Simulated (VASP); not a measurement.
# BaO (Fm-3m) in VASP: further runs

BaO is run at these levels: PBE+D3(BJ); tasks: single point.

All numbers are computed with VASP 6.6.1; they aren't measurements. Logs are shortened: lines on timing, memory, paths and dates and some standing lists are left out, and cuts for length are marked.

**1. The cell of the first run**

Symmetry: Fm-3m, No. 225, cubic system. Conventional cell: a = 5.712 Å, b = 5.712 Å, c = 5.712 Å, α = 90.00°, β = 90.00°, γ = 90.00°. Within 3.8 Å of Ba (site symmetry m-3m) lie 6 O at 2.86 Å. Within 3.8 Å of O (site symmetry m-3m) lie 6 Ba at 2.86 Å.

**2. Single point, PBE+D3(BJ)**

Input file INCAR:

```
SYSTEM = BaO
PREC     = Accurate       ! precision mode
ENCUT    = 1340           ! plane-wave cutoff, eV
EDIFF    = 1E-6           ! SCF threshold, eV
ISMEAR   = 0              ! smearing method
SIGMA    = 0.01           ! smearing width, eV
LREAL    = .False.        ! projectors in reciprocal space
LASPH    = .True.         ! aspherical terms in the spheres
NELM     = 120            ! most SCF steps
ALGO     = Normal         ! electronic algorithm
ISIF     = 2              ! what is computed and relaxed
LWAVE    = .False.        ! write WAVECAR
LCHARG   = .False.        ! write CHGCAR
GGA      = PE             ! functional
IVDW     = 12             ! dispersion correction
NBANDS   = 15             ! bands
GGA_COMPAT= .False.
```

Input file KPOINTS:

```
Automatic mesh
0
Gamma
  8 8 8
  0 0 0
```

Input file POSCAR:

```
BaO
1.0
    0.0000000000      2.8558717560      2.8558717560
    2.8558717560      0.0000000000      2.8558717560
    2.8558717560      2.8558717560      0.0000000000
Ba O
1 1
Direct
    0.0000000000      0.0000000000      0.0000000000
    0.5000000000      0.5000000000      0.5000000000
```

Potentials or basis: VASP PAW PBE potentials, release 64 (Ba_sv, O_h).

Run with:

```
$ cat potpaw_PBE.64/Ba_sv/POTCAR potpaw_PBE.64/O_h/POTCAR > POTCAR
$ mpirun -np 1 vasp_std > vasp.out
```

OUTCAR:

```text
SYSTEM = BaO
   PREC = Accurate
   ENCUT = 1340
   EDIFF = 1E-6
   ISMEAR = 0
   LREAL = .False.
   LASPH = .True.
   NELM = 120
   ISIF = 2
   GGA = PE
   IVDW = 12
 IVDW          = 12

 ion  position               nearest neighbor table
   1  0.000  0.000  0.000-   2 2.86   2 2.86   2 2.86   2 2.86   2 2.86   2 2.86
   2  0.500  0.500  0.500-   1 2.86   1 2.86   1 2.86   1 2.86   1 2.86   1 2.86

  LATTYP: Found a face centered cubic cell.
 ALAT       =     5.7117435120

  Lattice vectors:

 A1 = (   0.0000000000,   2.8558717560,   2.8558717560)
 A2 = (   2.8558717560,   0.0000000000,   2.8558717560)
 A3 = (   2.8558717560,   2.8558717560,   0.0000000000)

Analysis of symmetry for initial positions (statically):
=====================================================================
 Subroutine PRICEL returns:
 Original cell was already a primitive cell.

 Routine SETGRP: Setting up the symmetry group for a
 face centered cubic supercell.

 Subroutine GETGRP returns: Found 48 space group operations
 (whereof 48 operations were pure point group operations)
 out of a pool of 48 trial point group operations.

The static configuration has the point symmetry O_h .

Analysis of symmetry for dynamics (positions and initial velocities):
=====================================================================
 Subroutine PRICEL returns:
 Original cell was already a primitive cell.

 Routine SETGRP: Setting up the symmetry group for a
 face centered cubic supercell.

 Subroutine GETGRP returns: Found 48 space group operations
 (whereof 48 operations were pure point group operations)
 out of a pool of 48 trial point group operations.

The dynamic configuration has the point symmetry O_h .

 Subroutine INISYM returns: Found 48 space group operations
 (whereof 48 operations are pure point group operations),
 and found     1 'primitive' translations

----------------------------------------------------------------------------------------

                                     Primitive cell

  volume of cell :      46.5850

  direct lattice vectors                    reciprocal lattice vectors
     0.000000000  2.855871756  2.855871756    -0.175077890  0.175077890  0.175077890
     2.855871756  0.000000000  2.855871756     0.175077890 -0.175077890  0.175077890
     2.855871756  2.855871756  0.000000000     0.175077890  0.175077890 -0.175077890

  length of vectors
     4.038812570  4.038812570  4.038812570     0.303243800  0.303243800  0.303243800

  position of ions in fractional coordinates (direct lattice)
     0.000000000  0.000000000  0.000000000
     0.500000000  0.500000000  0.500000000

  ion indices of the primitive-cell ions
   primitive index   ion index
                 1           1
                 2           2

----------------------------------------------------------------------------------------

 KPOINTS: Automatic mesh

Automatic generation of k-mesh.
 Grid dimensions read from file:
 generate k-points for:    8    8    8

 Generating k-lattice:

  Cartesian coordinates                     Fractional coordinates (reciprocal lattice)
    -0.021884736  0.021884736  0.021884736     0.125000000  0.000000000  0.000000000
     0.021884736 -0.021884736  0.021884736     0.000000000  0.125000000  0.000000000
     0.021884736  0.021884736 -0.021884736     0.000000000  0.000000000  0.125000000

  Length of vectors
     0.037905475  0.037905475  0.037905475

  Shift w.r.t. Gamma in fractional coordinates (k-lattice)
     0.000000000  0.000000000  0.000000000

 Subroutine IBZKPT returns following result:
 ===========================================

 Found     29 irreducible k-points:

 Following reciprocal coordinates:
            Coordinates               Weight
  0.000000  0.000000  0.000000      1.000000
  0.125000  0.000000  0.000000      8.000000
  0.250000  0.000000  0.000000      8.000000
  0.375000  0.000000  0.000000      8.000000
  0.500000  0.000000  0.000000      4.000000
  0.125000  0.125000  0.000000      6.000000
[... 16 lines left out ...]
  0.500000  0.250000  0.125000     48.000000
 -0.375000  0.250000  0.125000     24.000000
 [... further k-points ...]
   k-points           NKPTS =     29   k-points in BZ     NKDIM =     29   number of bands    NBANDS=     15
   number of dos      NEDOS =    301   number of ions     NIONS =      2
   total plane-waves  NPLWV = 110592
   dimension x,y,z NGX =    48 NGY =   48 NGZ =   48
   dimension x,y,z NGXF=    96 NGYF=   96 NGZF=   96
   ions per type =               1   1
   NGX,Y,Z   is equivalent  to a cutoff of  19.76, 19.76, 19.76 a.u.
   NGXF,Y,Z  is equivalent  to a cutoff of  39.52, 39.52, 39.52 a.u.
 SYSTEM =  BaO
   PREC   = accura    normal or accurate (medium, high low for compatibility)
   ISTART =      0    job   : 0-new  1-cont  2-samecut
   ICHARG =      2    charge: 1-file 2-atom 10-const
   ISPIN  =      1    spin polarized calculation?
   LNONCOLLINEAR =      F non collinear calculations
   LSORBIT =      F    spin-orbit coupling
   LASPH  =      T    aspherical Exc in radial PAW
   ENCUT  = 1340.0 eV  98.49 Ry    9.92 a.u.  12.05 12.05 12.05*2*pi/ulx,y,z
   NELM   =    120;   NELMIN=  2; NELMDL= -5     # of ELM steps
   EDIFF  = 0.1E-05   stopping-criterion for ELM
   LREAL  =      F    real-space projection
   EDIFFG = 0.1E-04   stopping-criterion for IOM
   NSW    =      0    number of steps for IOM
   IBRION =     -1    ionic relax: 0-MD 1-quasi-New 2-CG
   NFREE  =      0    steps in history (QN), initial steepest desc. (CG)
   ISIF   =      2    stress and relaxation
   ISYM   =      2    0-nonsym 1-usesym 2-fastsym
   POTIM  = 0.5000    time-step for ionic-motion
   TEBEG  =    0.0;   TEEND  =   0.0 temperature during run
   PSTRESS=    0.0 pullay stress
   NELECT =      16.0000    total number of electrons
   NUPDOWN=      -1.0000    fix difference up-down
   EMIN   =  10.00;   EMAX   =-10.00  energy-range for DOS
   EFERMI =   0.00;   METHOD = LEGACY
   ISMEAR =     0;   SIGMA  =   0.01  broadening in eV -4-tet -1-fermi 0-gaus
   EFERMI_NEDOS =   21; number of points for ismear=-14 and -15
   IALGO  =     38    algorithm
   IMIX   =      4    mixing-type and parameters
     AMIX     =   0.40;   BMIX     =  1.00
     AMIX_MAG =   1.60;   BMIX_MAG =  1.00
  volume/ion in A,a.u.               =      23.29       157.19
  Fermi-wavevector in a.u.,A,eV,Ry     =   1.146479  2.166531 17.883691  1.314414
  Thomas-Fermi vector in A             =   2.283163
   LORBIT       =      0    0 simple, 1 ext, 2 COOP (PROOUT), +10 PAW based schemes
   GGA     = PE    functional components
   LHFCALC =     F    Hartree Fock is set to
   AEXX    =    0.0000 exact exchange contribution
   IVDW    =    12    specifies the selected vdW correction
   LEPSILON=     F    determine dielectric tensor
   LRPA    =     F    only Hartree local field effects (RPA)
 non-spin polarized calculation
 Gauss-broadening in eV      SIGMA  =   0.01
  energy-cutoff  :     1340.00
  volume of cell :       46.58
 maximum number of plane-waves:      5218
   NGX = 25   NGY = 25   NGZ = 25

 number of electron      16.0000000 magnetization

 Free energy of the ion-electron system (eV)
  ---------------------------------------------------
  ext. energy  EPLUGINS =         0.00000000
  ---------------------------------------------------
  free energy    TOTEN  =       -11.79369461 eV

  energy without entropy =      -11.79369461  energy(sigma->0) =      -11.79369461

 E-fermi :   1.5132     XC(G=0):  -9.2035

 val. band max:        1.4431959127   @ k =   0.5000   0.5000   0.0000
 cond. band min:       3.6865650331   @ k =   0.5000   0.5000   0.0000
 fundamental gap:      2.2433691204
 Fermi energy:         1.5132379777

 k-point     1 :       0.0000    0.0000    0.0000
  band No.  band energies     occupation
      1     -24.5104      2.00000
      2     -13.3111      2.00000
      3      -9.1801      2.00000
      4      -9.1801      2.00000
      5      -9.1801      2.00000
      6       1.3180      2.00000
      7       1.3180      2.00000
      8       1.3180      2.00000
      9       4.6154      0.00000
     10       6.1487      0.00000
     11       6.1487      0.00000
     12       6.1487      0.00000
     13       8.1920      0.00000
     14       8.1920      0.00000
     15      11.3225      0.00000

 k-point     2 :       0.1250    0.0000    0.0000
  band No.  band energies     occupation
      1     -24.4861      2.00000
      2     -13.3881      2.00000
      3      -9.2107      2.00000
      4      -9.1952      2.00000
      5      -9.1952      2.00000
      6       0.9999      2.00000
      7       1.1497      2.00000
      8       1.1497      2.00000
      9       5.2220      0.00000
     10       6.0300      0.00000
     11       6.4083      0.00000
     12       6.4083      0.00000
     13       8.5318      0.00000
     14       8.5318      0.00000
     15      12.1827      0.00000

 k-point     3 :       0.2500    0.0000    0.0000
  band No.  band energies     occupation
      1     -24.4264      2.00000
      2     -13.5745      2.00000
      3      -9.2800      2.00000
      4      -9.2311      2.00000
      5      -9.2311      2.00000
      6       0.4191      2.00000
      7       0.7872      2.00000
      8       0.7872      2.00000
      9       5.8848      0.00000
     10       6.7398      0.00000
     11       7.1057      0.00000
     12       7.1057      0.00000
     13       9.3851      0.00000
     14       9.3851      0.00000
     15      14.0110      0.00000
[... 343 lines left out ...]
 k-point    23 :       0.5000    0.2500    0.1250
  band No.  band energies     occupation
      1     -24.3351      2.00000
      2     -13.6728      2.00000
      3      -9.6334      2.00000
      4      -9.5448      2.00000
      5      -9.2822      2.00000
      6       0.2975      2.00000
      7       0.5725      2.00000
      8       1.0627      2.00000
      9       5.6145      0.00000
     10       7.1658      0.00000
     11       8.3964      0.00000
     12       8.6357      0.00000
     13      10.4045      0.00000
     14      11.7049      0.00000
     15      13.5539      0.00000

 k-point    24 :      -0.3750    0.2500    0.1250
  band No.  band energies     occupation
      1     -24.3149      2.00000
      2     -13.7051      2.00000
      3      -9.6565      2.00000
      4      -9.6475      2.00000
      5      -9.2780      2.00000
      6       0.2330      2.00000
      7       0.7355      2.00000
      8       0.8092      2.00000
      9       6.2192      0.00000
     10       6.7882      0.00000
     11       8.7745      0.00000
     12       8.9633      0.00000
     13      10.8972      0.00000
     14      12.5221      0.00000
     15      12.8072      0.00000

 [... further k-points ...]

------------------------ aborting loop because EDIFF is reached ----------------------------------------

 Edisp (eV)   -0.41253

 E8    (eV) :    -0.2132

  FORCE on cell =-STRESS in cart. coord.  units (eV):
  Direction    XX          YY          ZZ          XY          YZ          ZX
  --------------------------------------------------------------------------------------
  -------------------------------------------------------------------------------------
  Total      -1.34728    -1.34728    -1.34728     0.00000     0.00000     0.00000
  in kB     -46.33652   -46.33652   -46.33652     0.00000     0.00000     0.00000
  external pressure =      -46.34 kB  Pullay stress =        0.00 kB

 VOLUME and BASIS-vectors are now :
 -----------------------------------------------------------------------------
  energy-cutoff  :     1340.00
  volume of cell :       46.58
      direct lattice vectors                 reciprocal lattice vectors
     0.000000000  2.855871756  2.855871756    -0.175077890  0.175077890  0.175077890
     2.855871756  0.000000000  2.855871756     0.175077890 -0.175077890  0.175077890
     2.855871756  2.855871756  0.000000000     0.175077890  0.175077890 -0.175077890

 POSITION                                       TOTAL-FORCE (eV/Angst)
 -----------------------------------------------------------------------------------
      0.00000      0.00000      0.00000        -0.000000     -0.000000     -0.000000
      2.85587      2.85587      2.85587         0.000000      0.000000      0.000000
 -----------------------------------------------------------------------------------
    total drift:                               -0.000000     -0.000000     -0.000000

  FREE ENERGIE OF THE ION-ELECTRON SYSTEM (eV)
  ---------------------------------------------------
  free  energy   TOTEN  =       -12.2062249504 eV

  energy  without entropy=      -12.2062249504  energy(sigma->0) =      -12.20622495
```

It took 51 s on 1 thread of Intel Xeon Platinum 8488C (Sapphire Rapids), shared host; peak memory 0.37 GiB.

What came out:

* Free energy: -12.2062 eV
* Pressure: -4.6 GPa
* Band gap on the k mesh: 2.24 eV
* Dispersion energy per atom: -0.206 eV

Caveat: the cell stands under tension; spin-orbit coupling is left out, which moves the levels of the heavy elements.

**3. Single point, PBE+D3(BJ)**

This run uses another cell than the first one, of 19.97 Å³/atom.

Input file INCAR:

```
SYSTEM = BaO
PREC = Accurate
ENCUT = 1340
EDIFF = 1E-6
ISMEAR = 0
SIGMA = 0.01
LREAL = .False.
LASPH = .True.
NELM = 120
ALGO = Normal
ISIF = 2
LWAVE = .False.
LCHARG = .False.
GGA = PE
IVDW = 12
NBANDS = 15
GGA_COMPAT = .False.
```

KPOINTS is that of step 2.

Input file POSCAR:

```
BaO
1.0
    0.0000000000      2.7128332818      2.7128332818
    2.7128332818      0.0000000000      2.7128332818
    2.7128332818      2.7128332818      0.0000000000
Ba O
1 1
Direct
    0.0000000000      0.0000000000      0.0000000000
    0.5000000000      0.5000000000      0.5000000000
```

Potentials or basis: VASP PAW PBE potentials, release 64 (Ba_sv, O_h).

Run with:

```
$ cat potpaw_PBE.64/Ba_sv/POTCAR potpaw_PBE.64/O_h/POTCAR > POTCAR
$ mpirun -np 1 vasp_std > vasp.out
```

Run time: 64 s. Hardware: 1 thread of AMD EPYC 7R13 (Zen 3), shared host; peak memory 0.34 GiB.

Results (log left out):

```
Free energy                : -12.1895 eV
Pressure                   : 6.8 GPa
Band gap on the k mesh     : 1.74 eV
Dispersion energy per atom : -0.242 eV
```

Levels at points of the mesh, in eV from the valence-band top:
| k point | band 4 | band 5 | band 6 | band 7 | band 8 | band 9 | band 10 | band 11 | band 12 | band 13 |
| --- | --- | --- | --- | --- | --- | --- | --- | --- | --- | --- |
| (0.00, 0.00, 0.00) | -10.33 | -10.33 | -0.52 | -0.52 | -0.52 | 3.81 | 4.62 | 4.62 | 4.62 | 7.05 |
| (0.50, 0.00, 0.00) | -10.46 | -10.46 | -2.26 | -1.78 | -1.78 | 4.97 | 7.32 | 7.32 | 8.52 | 10.95 |
| (0.50, 0.50, 0.00) | -11.03 | -11.03 | -0.26 | -0.26 | 0.00 | 1.74 | 6.21 | 9.15 | 9.78 | 10.09 |

Caveat: the cell stands under pressure; spin-orbit coupling is left out, which moves the levels of the heavy elements. A k mesh can miss the band edges.

**4. Single point, PBE+D3(BJ)**

This run uses another cell than the first one, of 22.46 Å³/atom.

Input file INCAR:

```
SYSTEM = BaO
  PREC = Accurate
  ENCUT = 1340
  EDIFF = 1E-6
  ISMEAR = 0
  SIGMA = 0.01
  LREAL = .False.
  LASPH = .True.
  NELM = 120
  ALGO = Normal
  ISIF = 2
  LWAVE = .False.
  LCHARG = .True.
  GGA = PE
  IVDW = 12
  LELF = .True.
  LVHAR = .True.
  NBANDS = 15
  GGA_COMPAT = .False.
```

Input file KPOINTS:

```
regular mesh
0
Gamma
  8 8 8
  0 0 0
```

Input file POSCAR:

```
BaO
1.0
    0.0000000000      2.8214603120      2.8214603120
    2.8214603120      0.0000000000      2.8214603120
    2.8214603120      2.8214603120      0.0000000000
Ba O
1 1
Direct
    0.0000000000      0.0000000000      0.0000000000
    0.5000000000      0.5000000000      0.5000000000
```

Run with:

```
$ cat potpaw_PBE.64/Ba_sv/POTCAR potpaw_PBE.64/O_h/POTCAR > POTCAR
$ mpirun -np 1 vasp_std > vasp.out
```

Run time: 81 s. Hardware: 1 thread of Intel Xeon Platinum 8488C (Sapphire Rapids), shared host; peak memory 0.37 GiB.

The run converged. Its results:

| Item | Value |
| --- | --- |
| Free energy | -12.2430 eV |
| Pressure | -2.6 GPa |
| Band gap on the k mesh | 2.15 eV |
| Dispersion energy per atom | -0.214 eV |

Levels at points of the mesh, in eV from the valence-band top:
| k point | band 4 | band 5 | band 6 | band 7 | band 8 | band 9 | band 10 | band 11 | band 12 | band 13 |
| --- | --- | --- | --- | --- | --- | --- | --- | --- | --- | --- |
| (0.00, 0.00, 0.00) | -10.54 | -10.54 | -0.20 | -0.20 | -0.20 | 3.32 | 4.71 | 4.71 | 4.71 | 6.83 |
| (0.50, 0.00, 0.00) | -10.65 | -10.65 | -1.78 | -1.23 | -1.23 | 4.86 | 6.99 | 6.99 | 7.88 | 10.08 |
| (0.50, 0.50, 0.00) | -11.03 | -11.03 | -0.08 | -0.08 | 0.00 | 2.15 | 5.76 | 8.64 | 9.05 | 9.39 |

Caveat: spin-orbit coupling is left out, which moves the levels of the heavy elements. A hybrid or GW would open this gap; PBE tends to underestimate it.

**5. Summary**

| cell | gap on the mesh (eV) | pressure (GPa) |
| --- | --- | --- |
| a = 4.039 Å, angles 60.0°, 2 atoms | 2.24 | -4.6 |
| a = 3.837 Å, angles 60.0°, 2 atoms | 1.74 | 6.8 |
| a = 3.990 Å, angles 60.0°, 2 atoms | 2.15 | -2.6 |

Alike in all rows: task single point; level PBE+D3(BJ); potentials or basis VASP PAW PBE potentials, release 64 (Ba_sv, O_h); no spin polarisation; k mesh 8 × 8 × 8; cutoff (eV) 1340; smearing gaussian 0.01 eV.

Caveats: spin-orbit coupling is left out, which moves the levels of the heavy elements; the cell stands under tension (at least some runs); the cell stands under pressure (at least some runs).

Absolute energies hang on the potentials; compare differences alone.
